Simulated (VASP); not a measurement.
# GaSn (Fm-3m) in VASP: a series of runs, part 2 of 2

VASP 6.6.1. The steps go on from the part before.

**3. Single point, PBE, non-collinear spin, zero start, spin-orbit coupling**

INCAR

```
SYSTEM = GaSn
PREC = Accurate
ENCUT = 500
EDIFF = 1E-6
ISMEAR = 0
SIGMA = 0.1
LREAL = .FALSE.
LASPH = .TRUE.
NELM = 200
ALGO = Normal
ISIF = 2
LWAVE = .FALSE.
LCHARG = .FALSE.
LNONCOLLINEAR = .TRUE.
MAGMOM = 0 0 0 0 0 0
LORBIT = 11
LSORBIT = .TRUE.
GGA_COMPAT = .FALSE.
LORBMOM = .TRUE.
GGA = PE
NBANDS = 39
```

KPOINTS

```
regular mesh
0
G
  7 7 7
  0 0 0
```

POSCAR

```
GaSn
1.0
    0.0000000000      2.7293289900      2.7293289900
    2.7293289900      0.0000000000      2.7293289900
    2.7293289900      2.7293289900      0.0000000000
Ga Sn
1 1
Direct
    0.5000000000      0.5000000000      0.5000000000
    0.0000000000      0.0000000000      0.0000000000
```

Potentials or basis: VASP PAW PBE potentials, release 64 (Ga_d, Sn_d).

Command:

```sh
cat potpaw_PBE.64/Ga_d/POTCAR potpaw_PBE.64/Sn_d/POTCAR > POTCAR
mpirun -np 1 vasp_ncl > vasp.out
```

OUTCAR:

```text
SYSTEM = GaSn
   PREC = Accurate
   ENCUT = 500
   EDIFF = 1E-6
   ISMEAR = 0
   LREAL = .FALSE.
   LASPH = .TRUE.
   NELM = 200
   ISIF = 2
   LNONCOLLINEAR = .TRUE.
   LORBIT = 11
   LSORBIT = .TRUE.
   GGA = PE

 ion  position               nearest neighbor table
   1  0.500  0.500  0.500-   2 2.73   2 2.73   2 2.73   2 2.73   2 2.73   2 2.73
   2  0.000  0.000  0.000-   1 2.73   1 2.73   1 2.73   1 2.73   1 2.73   1 2.73

  LATTYP: Found a face centered cubic cell.
 ALAT       =     5.4586579800

  Lattice vectors:

 A1 = (   0.0000000000,   2.7293289900,   2.7293289900)
 A2 = (   2.7293289900,   0.0000000000,   2.7293289900)
 A3 = (   2.7293289900,   2.7293289900,   0.0000000000)

Analysis of symmetry for initial positions (statically):
=====================================================================
 Subroutine PRICEL returns:
 Original cell was already a primitive cell.

 Routine SETGRP: Setting up the symmetry group for a
 face centered cubic supercell.

 Subroutine GETGRP returns: Found 48 space group operations
 (whereof 48 operations were pure point group operations)
 out of a pool of 48 trial point group operations.

The static configuration has the point symmetry O_h .

Analysis of symmetry for dynamics (positions and initial velocities):
=====================================================================
 Subroutine PRICEL returns:
 Original cell was already a primitive cell.

 Routine SETGRP: Setting up the symmetry group for a
 face centered cubic supercell.

 Subroutine GETGRP returns: Found 48 space group operations
 (whereof 48 operations were pure point group operations)
 out of a pool of 48 trial point group operations.

The dynamic configuration has the point symmetry O_h .

Analysis of structural, dynamic, and magnetic symmetry:
=====================================================================
 Subroutine PRICEL returns:
 Original cell was already a primitive cell.

 Routine SETGRP: Setting up the symmetry group for a
 face centered cubic supercell.

[... 1040 lines left out ...]
  1         0.000  -0.000  -0.000
  2        -0.000  -0.000  -0.000
 ----------------------------------------
           -0.000  -0.000  -0.000

 orbital moment (z)

 # of ion     p       d       tot
 ----------------------------------------
  1         0.000   0.000   0.000
  2         0.000   0.000   0.000
 ----------------------------------------
            0.000   0.000   0.000

 Spin-Orbit-Coupling matrix elements

 Ion:    1  E_soc:     -0.0126805
 l=   1
     0.0000000    -0.0013045    -0.0013045
    -0.0013045     0.0000000    -0.0013045
    -0.0013045    -0.0013045     0.0000000
 l=   2
     0.0000000    -0.0001724     0.0000000    -0.0001724    -0.0006365
    -0.0001724     0.0000000    -0.0004774    -0.0001724    -0.0001591
     0.0000000    -0.0004774     0.0000000    -0.0004774     0.0000000
    -0.0001724    -0.0001724    -0.0004774     0.0000000    -0.0001591
    -0.0006365    -0.0001591     0.0000000    -0.0001591     0.0000000
 l=   3
     0.0000000     0.0000000     0.0000000     0.0000000     0.0000000     0.0000000     0.0000000
     0.0000000     0.0000000     0.0000000     0.0000000     0.0000000     0.0000000     0.0000000
     0.0000000     0.0000000     0.0000000     0.0000000     0.0000000     0.0000000     0.0000000
     0.0000000     0.0000000     0.0000000     0.0000000     0.0000000     0.0000000     0.0000000
     0.0000000     0.0000000     0.0000000     0.0000000     0.0000000     0.0000000     0.0000000
     0.0000000     0.0000000     0.0000000     0.0000000     0.0000000     0.0000000     0.0000000
     0.0000000     0.0000000     0.0000000     0.0000000     0.0000000     0.0000000     0.0000000

 Ion:    2  E_soc:     -0.1134030
 l=   1
     0.0000000    -0.0126364    -0.0126364
    -0.0126364     0.0000000    -0.0126364
    -0.0126364    -0.0126364     0.0000000
 l=   2
     0.0000000    -0.0012524     0.0000000    -0.0012524    -0.0050117
    -0.0012524     0.0000000    -0.0037587    -0.0012524    -0.0012529
     0.0000000    -0.0037587     0.0000000    -0.0037587     0.0000000
    -0.0012524    -0.0012524    -0.0037587     0.0000000    -0.0012529
    -0.0050117    -0.0012529     0.0000000    -0.0012529     0.0000000
 l=   3
     0.0000000     0.0000000     0.0000000     0.0000000     0.0000000     0.0000000     0.0000000
     0.0000000     0.0000000     0.0000000     0.0000000     0.0000000     0.0000000     0.0000000
     0.0000000     0.0000000     0.0000000     0.0000000     0.0000000     0.0000000     0.0000000
     0.0000000     0.0000000     0.0000000     0.0000000     0.0000000     0.0000000     0.0000000
     0.0000000     0.0000000     0.0000000     0.0000000     0.0000000     0.0000000     0.0000000
     0.0000000     0.0000000     0.0000000     0.0000000     0.0000000     0.0000000     0.0000000
     0.0000000     0.0000000     0.0000000     0.0000000     0.0000000     0.0000000     0.0000000

 total charge

# of ion       s       p       d       tot
------------------------------------------
    1        0.997   0.758   9.964  11.719
    2        1.218   1.161  10.008  12.388
--------------------------------------------------
tot          2.216   1.919  19.972  24.107

 magnetization (x)

# of ion       s       p       d       tot
------------------------------------------
    1        0.000   0.000  -0.000   0.000
    2       -0.000   0.000   0.000  -0.000
--------------------------------------------------
tot         -0.000   0.000  -0.000  -0.000

 magnetization (y)

# of ion       s       p       d       tot
------------------------------------------
    1       -0.000   0.000  -0.000  -0.000
    2        0.000   0.000   0.000   0.000
--------------------------------------------------
tot          0.000   0.000  -0.000   0.000

 magnetization (z)

# of ion       s       p       d       tot
------------------------------------------
    1       -0.000   0.000  -0.000  -0.000
    2       -0.000  -0.000  -0.000  -0.000
--------------------------------------------------
tot         -0.000  -0.000  -0.000  -0.000
```

OSZICAR:

```text
N       E                     dE             d eps       ncg     rms          rms(c)
DAV:   1     0.241249674031E+03    0.24125E+03   -0.12393E+04  1686   0.244E+03
DAV:   2     0.305846997392E+02   -0.21066E+03   -0.20267E+03  1576   0.568E+02
DAV:   3    -0.472083113373E+01   -0.35306E+02   -0.34819E+02  1752   0.180E+02
DAV:   4    -0.631142618852E+01   -0.15906E+01   -0.15859E+01  1839   0.420E+01
DAV:   5    -0.636769613780E+01   -0.56270E-01   -0.56255E-01  2342   0.761E+00    0.266E+00
DAV:   6    -0.633547493240E+01    0.32221E-01   -0.67011E-02  2103   0.449E+00    0.146E+00
DAV:   7    -0.632867253064E+01    0.68024E-02   -0.20479E-02  2218   0.210E+00    0.765E-01
DAV:   8    -0.632837331277E+01    0.29922E-03   -0.16571E-03  2057   0.402E-01    0.153E-01
DAV:   9    -0.632825559748E+01    0.11772E-03   -0.49184E-04  2023   0.337E-01    0.272E-02
DAV:  10    -0.632827618438E+01   -0.20587E-04   -0.58103E-05  1942   0.105E-01    0.159E-02
DAV:  11    -0.632827377017E+01    0.24142E-05   -0.57613E-06  1899   0.269E-02    0.219E-03
DAV:  12    -0.632827315667E+01    0.61350E-06   -0.43728E-07  1231   0.986E-03
   1 F= -.63282732E+01 E0= -.63230461E+01  d E =-.104541E-01  mag=    -0.0000    -0.0000    -0.0000
```

Run time: 76 s. Hardware: 1 thread of Intel Xeon (Emerald Rapids), shared host; peak memory 0.26 GiB.

Results:

```
Free energy                                           : -6.3283 eV
Pressure                                              : 14.2 GPa
Net moment                                            : 0.00 μB per cell
Valence electrons inside the program's atomic spheres : Ga 11.72; Sn 12.39
```

Moments on the atoms (μB; x, y, z):
```
Ga  0.00 0.00 0.00
Sn  0.00 0.00 0.00
```

Caveat: the cell stands under pressure.
